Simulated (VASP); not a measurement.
# PtSe2 in VASP: single point with PBE+D3(BJ)+U

Aim: the single point of PtSe2 with PBE+D3(BJ)+U.

Program: VASP 6.6.1. These are calculated values, not measurements. Logs are shortened: lines on timing, memory, paths and dates and some standing lists are left out, and cuts for length are marked.

### Step 1. The cell of the first run

The cell holds a slab with vacuum, 3 atoms: a = 3.566 Å, b = 3.566 Å, c = 23.529 Å, α = 90.00°, β = 90.00°, γ = 120.00°.

### Step 2. Single point, PBE+D3(BJ)+U

INCAR

```
  PREC = Accurate
  ENCUT = 400
  EDIFF = 1E-6
  ISMEAR = 0
  SIGMA = 0.1
  LREAL = False
  LASPH = True
  NELM = 200
  ALGO = Normal
  ISIF = 2
  LWAVE = False
  LCHARG = True
  LMAXMIX = 4
  LDAU = True
  LDAUTYPE = 2
  LDAUL = 2 -1
  LDAUU = 3 0
  LDAUJ = 0 0
  LDAUPRINT = 1
  LDIPOL = True
  IDIPOL = 3
  DIPOL = 0.5 0.5 0.255
  GGA = PE
  IVDW = 12
  LELF = True
  LVHAR = True
  LVACPOTAV = True
  NBANDS = 18
  GGA_COMPAT = False
  NELMDL = -8
```

KPOINTS

```
Automatic mesh
0
Gamma
  9 9 1
```

POSCAR

```
PtSe2
1.0
    3.5659183294      0.0000000000      0.0000000000
   -1.7829591647      3.0881758611      0.0000000000
    0.0000000000      0.0000000000     23.5292622539
Pt Se
1 2
Direct
    0.0000000000      0.0000000000      0.2553125338
    0.3333333333      0.6666666667      0.3193738523
    0.3333333333      0.6666666667      0.1912512152
```

Potentials or basis: VASP PAW PBE potentials, release 64 (Pt, Se).

Launch:

```console
cat potpaw_PBE.64/Pt/POTCAR potpaw_PBE.64/Se/POTCAR > POTCAR
mpirun -np 1 vasp_std > vasp.out
```

OUTCAR:

```text
PREC = Accurate
   ENCUT = 400
   EDIFF = 1E-6
   ISMEAR = 0
   LREAL = False
   LASPH = True
   NELM = 200
   ISIF = 2
   GGA = PE
   IVDW = 12
   NELMDL = -8
 IVDW          = 12

 ion  position               nearest neighbor table
   1  0.000  0.000  0.255-   2 2.55   2 2.55   2 2.55   3 2.55   3 2.55   3 2.55
   2  0.333  0.667  0.319-   1 2.55   1 2.55   1 2.55
   3  0.333  0.667  0.191-   1 2.55   1 2.55   1 2.55

  LATTYP: Found a hexagonal cell.
 ALAT       =     3.5659183294
 C/A-ratio  =     6.5983738494

  Lattice vectors:

 A1 = (   3.5659183294,   0.0000000000,   0.0000000000)
 A2 = (  -1.7829591647,   3.0881758611,   0.0000000000)
 A3 = (   0.0000000000,   0.0000000000,  23.5292622539)

Analysis of symmetry for initial positions (statically):
=====================================================================
 Subroutine PRICEL returns:
 Original cell was already a primitive cell.

 Routine SETGRP: Setting up the symmetry group for a
 hexagonal supercell.

 Subroutine GETGRP returns: Found 12 space group operations
 (whereof  6 operations were pure point group operations)
 out of a pool of 24 trial point group operations.

The static configuration has the point symmetry C_3v.
 The point group associated with its full space group is D_3h.

Analysis of symmetry for dynamics (positions and initial velocities):
=====================================================================
 Subroutine PRICEL returns:
 Original cell was already a primitive cell.

 Routine SETGRP: Setting up the symmetry group for a
 hexagonal supercell.

 Subroutine GETGRP returns: Found 12 space group operations
 (whereof  6 operations were pure point group operations)
 out of a pool of 24 trial point group operations.

The dynamic configuration has the point symmetry C_3v.
 The point group associated with its full space group is D_3h.

 Subroutine INISYM returns: Found 12 space group operations
 (whereof  6 operations are pure point group operations),
 and found     1 'primitive' translations

----------------------------------------------------------------------------------------

                                     Primitive cell

  volume of cell :     259.1085

  direct lattice vectors                    reciprocal lattice vectors
     3.565918329  0.000000000  0.000000000     0.280432671  0.161907878  0.000000000
    -1.782959165  3.088175861  0.000000000     0.000000000  0.323815756  0.000000000
     0.000000000  0.000000000 23.529262254     0.000000000  0.000000000  0.042500270

  length of vectors
     3.565918329  3.565918329 23.529262254     0.323815756  0.323815756  0.042500270

  position of ions in fractional coordinates (direct lattice)
     0.000000000  0.000000000  0.255312534
     0.333333333  0.666666667  0.319373852
     0.333333333  0.666666667  0.191251215

  ion indices of the primitive-cell ions
   primitive index   ion index
                 1           1
                 2           2
                 3           3

----------------------------------------------------------------------------------------

 KPOINTS: Automatic mesh

Automatic generation of k-mesh.
 Grid dimensions read from file:
 generate k-points for:    9    9    1

 Generating k-lattice:

  Cartesian coordinates                     Fractional coordinates (reciprocal lattice)
     0.031159186  0.017989764  0.000000000     0.111111111  0.000000000  0.000000000
     0.000000000  0.035979528  0.000000000     0.000000000  0.111111111  0.000000000
     0.000000000  0.000000000  0.042500270     0.000000000  0.000000000  1.000000000

  Length of vectors
     0.035979528  0.035979528  0.042500270

  Shift w.r.t. Gamma in fractional coordinates (k-lattice)
     0.000000000  0.000000000  0.000000000
[... 34 lines left out ...]
   LSORBIT =      F    spin-orbit coupling
   LASPH  =      T    aspherical Exc in radial PAW
   ENCUT  =  400.0 eV  29.40 Ry    5.42 a.u.   5.82  5.82 38.37*2*pi/ulx,y,z
   NELM   =    200;   NELMIN=  2; NELMDL= -8     # of ELM steps
   EDIFF  = 0.1E-05   stopping-criterion for ELM
   LREAL  =      F    real-space projection
   EDIFFG = 0.1E-04   stopping-criterion for IOM
   NSW    =      0    number of steps for IOM
   IBRION =     -1    ionic relax: 0-MD 1-quasi-New 2-CG
   NFREE  =      0    steps in history (QN), initial steepest desc. (CG)
   ISIF   =      2    stress and relaxation
   ISYM   =      2    0-nonsym 1-usesym 2-fastsym
   POTIM  = 0.5000    time-step for ionic-motion
   TEBEG  =    0.0;   TEEND  =   0.0 temperature during run
   PSTRESS=    0.0 pullay stress
   NELECT =      22.0000    total number of electrons
   NUPDOWN=      -1.0000    fix difference up-down
   EMIN   =  10.00;   EMAX   =-10.00  energy-range for DOS
   EFERMI =   0.00;   METHOD = LEGACY
   ISMEAR =     0;   SIGMA  =   0.10  broadening in eV -4-tet -1-fermi 0-gaus
   EFERMI_NEDOS =   21; number of points for ismear=-14 and -15
   IALGO  =     38    algorithm
   IMIX   =      4    mixing-type and parameters
     AMIX     =   0.40;   BMIX     =  1.00
     AMIX_MAG =   1.60;   BMIX_MAG =  1.00
  volume/ion in A,a.u.               =      86.37       582.85
  Fermi-wavevector in a.u.,A,eV,Ry     =   0.719540  1.359734  7.044257  0.517738
  Thomas-Fermi vector in A             =   1.808762
   LORBIT       =      0    0 simple, 1 ext, 2 COOP (PROOUT), +10 PAW based schemes
 LDA+U is selected, type is set to LDAUTYPE =  2
   angular momentum for each species LDAUL =     2   -1
   U (eV)           for each species LDAUU =   3.0  0.0
   J (eV)           for each species LDAUJ =   0.0  0.0
   GGA     = PE    functional components
   LHFCALC =     F    Hartree Fock is set to
   AEXX    =    0.0000 exact exchange contribution
   IVDW    =    12    specifies the selected vdW correction
   LEPSILON=     F    determine dielectric tensor
   LRPA    =     F    only Hartree local field effects (RPA)
 non-spin polarized calculation
 Gauss-broadening in eV      SIGMA  =   0.10
  energy-cutoff  :      400.00
  volume of cell :      259.11
 maximum number of plane-waves:      4729
 NGX is ok and might be reduce to    24
   NGX = 11   NGY = 11   NGZ = 77

 dipolmoment           0.000000      0.000000     -0.000000 electrons x Angstroem

atom =   1  type =  1  l = 2

 onsite density matrix

spin component  1

  0.9133 -0.0000  0.0000 -0.0000 -0.0000
 -0.0000  0.7104 -0.0000 -0.0000 -0.0000
  0.0000 -0.0000  0.9280 -0.0000  0.0000
 -0.0000 -0.0000 -0.0000  0.7104 -0.0000
 -0.0000 -0.0000  0.0000 -0.0000  0.9133

spin component  2

  0.9133 -0.0000  0.0000 -0.0000 -0.0000
 -0.0000  0.7104 -0.0000 -0.0000 -0.0000
  0.0000 -0.0000  0.9280 -0.0000  0.0000
 -0.0000 -0.0000 -0.0000  0.7104 -0.0000
 -0.0000 -0.0000  0.0000 -0.0000  0.9133

 occupancies and eigenvectors

  o =  0.7104  v =  0.0000 -0.0000  0.0000 -1.0000 -0.0000  0.0000  0.0000  0.0000  0.0000  0.0000      0.0000  0.0000  0.0000  0.0000  0.0000  0.0000  0.0000  0.0000  0.0000  0.0000
  o =  0.7104  v =  0.0000  0.0000  0.0000  0.0000  0.0000  0.0000 -0.0000  0.0000 -1.0000 -0.0000      0.0000  0.0000  0.0000  0.0000  0.0000  0.0000  0.0000  0.0000  0.0000  0.0000
  o =  0.7104  v =  0.0000 -1.0000  0.0000  0.0000 -0.0000  0.0000  0.0000  0.0000  0.0000  0.0000      0.0000  0.0000  0.0000  0.0000  0.0000  0.0000  0.0000  0.0000  0.0000  0.0000
  o =  0.7104  v =  0.0000  0.0000  0.0000  0.0000  0.0000  0.0000 -1.0000  0.0000  0.0000 -0.0000      0.0000  0.0000  0.0000  0.0000  0.0000  0.0000  0.0000  0.0000  0.0000  0.0000
  o =  0.9133  v =  0.0000  0.0000  0.0000  0.0000  0.0000  1.0000  0.0000  0.0000  0.0000  0.0000      0.0000  0.0000  0.0000  0.0000  0.0000  0.0000  0.0000  0.0000  0.0000  0.0000
  o =  0.9133  v =  1.0000  0.0000  0.0000  0.0000  0.0000  0.0000  0.0000  0.0000  0.0000  0.0000      0.0000  0.0000  0.0000  0.0000  0.0000  0.0000  0.0000  0.0000  0.0000  0.0000
  o =  0.9133  v =  0.0000  0.0000  0.0000  0.0000  0.0000  0.0000 -0.0000 -0.0000  0.0000  1.0000      0.0000  0.0000  0.0000  0.0000  0.0000  0.0000  0.0000  0.0000  0.0000  0.0000
  o =  0.9133  v =  0.0000 -0.0000 -0.0000  0.0000  1.0000  0.0000  0.0000  0.0000  0.0000  0.0000      0.0000  0.0000  0.0000  0.0000  0.0000  0.0000  0.0000  0.0000  0.0000  0.0000
  o =  0.9280  v =  0.0000 -0.0000 -1.0000 -0.0000 -0.0000  0.0000  0.0000  0.0000  0.0000  0.0000      0.0000  0.0000  0.0000  0.0000  0.0000  0.0000  0.0000  0.0000  0.0000  0.0000
  o =  0.9280  v =  0.0000  0.0000  0.0000  0.0000  0.0000  0.0000 -0.0000 -1.0000 -0.0000 -0.0000      0.0000  0.0000  0.0000  0.0000  0.0000  0.0000  0.0000  0.0000  0.0000  0.0000

 number of electron      22.0000000 magnetization

 dipolmoment           0.000000      0.000000      0.000015 electrons x Angstroem

 Free energy of the ion-electron system (eV)
  ---------------------------------------------------
  ext. energy  EPLUGINS =         0.00000000
  ---------------------------------------------------
  free energy    TOTEN  =       -10.87084966 eV

  energy without entropy =      -10.85498162  energy(sigma->0) =      -10.86291564

 E-fermi :  -2.1895     XC(G=0):  -3.1226

 val. band max:       -2.2233159957   @ k =   0.1111   0.1111   0.0000
 cond. band min:      -2.1765861846   @ k =   0.2222   0.1111   0.0000
 fundamental gap:      0.0467298110
 Fermi energy:        -2.1894744059

 k-point     1 :       0.0000    0.0000    0.0000
  band No.  band energies     occupation
      1     -17.1349      2.00000
      2     -15.6727      2.00000
      3      -8.7774      2.00000
      4      -7.4754      2.00000
      5      -7.4754      2.00000
      6      -6.5368      2.00000
[... 229 lines left out ...]
      5      -7.2761      2.00000
      6      -6.9479      2.00000
[... 10 lines left out ...]
     17       6.3226      0.00000
     18       6.3833      0.00000

------------------------ aborting loop because EDIFF is reached ----------------------------------------

 Edisp (eV)   -0.93480

 E8    (eV) :    -0.4274

  FORCE on cell =-STRESS in cart. coord.  units (eV):
  Direction    XX          YY          ZZ          XY          YZ          ZX
  --------------------------------------------------------------------------------------
  -------------------------------------------------------------------------------------
  Total      -0.59793    -0.59793    -0.72440     0.00000     0.00000    -0.00000
  in kB      -3.69726    -3.69726    -4.47929     0.00000     0.00000    -0.00000
  external pressure =       -3.96 kB  Pullay stress =        0.00 kB

 VOLUME and BASIS-vectors are now :
 -----------------------------------------------------------------------------
  energy-cutoff  :      400.00
  volume of cell :      259.11
      direct lattice vectors                 reciprocal lattice vectors
     3.565918329  0.000000000  0.000000000     0.280432671  0.161907878  0.000000000
    -1.782959165  3.088175861  0.000000000     0.000000000  0.323815756  0.000000000
     0.000000000  0.000000000 23.529262254     0.000000000  0.000000000  0.042500270

 POSITION                                       TOTAL-FORCE (eV/Angst)
 -----------------------------------------------------------------------------------
      0.00000      0.00000      6.00732         0.000000      0.000000     -0.000000
     -0.00000      2.05878      7.51463         0.000000     -0.000000     -0.232011
     -0.00000      2.05878      4.50000        -0.000000      0.000000      0.232011
 -----------------------------------------------------------------------------------
    total drift:                                0.000000     -0.000000      0.000275

  FREE ENERGIE OF THE ION-ELECTRON SYSTEM (eV)
  ---------------------------------------------------
  free  energy   TOTEN  =       -11.8056512916 eV

  energy  without entropy=      -11.7897832557  energy(sigma->0) =      -11.79771727

 vacuum level on the upper side and lower side of the slab         2.574         2.574
```

It took 2 min on 1 thread of Intel Xeon 8259CL, shared host; peak memory 0.3 GiB.

What came out:

* Free energy: -11.8057 eV
* Largest force: 0.232 eV/Å
* Band gap on the k mesh: zero (bands 11 and 12 overlap by 0.84 eV)
* Dispersion energy per atom: -0.312 eV

Forces in eV/Å, atoms in the order of the input:
```
Pt   0.000  0.000  0.000
Se   0.000  0.000 -0.232
Se   0.000  0.000  0.232
```

Levels at points of the mesh, in eV from the Fermi level:
| k point | band 7 | band 8 | band 9 | band 10 | band 11 | band 12 | band 13 | band 14 | band 15 | band 16 |
| --- | --- | --- | --- | --- | --- | --- | --- | --- | --- | --- |
| (0.00, 0.00, 0.00) | -4.35 | -3.04 | -1.66 | 0.76 | 0.76 | 0.85 | 0.85 | 3.04 | 4.36 | 4.42 |

Eigenvalues of the final occupation matrices:
| site | spin | trace | eigenvalues |
| --- | --- | --- | --- |
| site 1 d | 1 | 4.18 | 0.71 0.71 0.91 0.91 0.93 |
| site 1 d | 2 | 4.18 | 0.71 0.71 0.91 0.91 0.93 |

Caveat: spin-orbit coupling is left out, which moves the levels of the heavy elements; U without spin polarisation on a metal has little footing.

The gap in the log of VASP goes by the Fermi energy; the results here count the filled bands.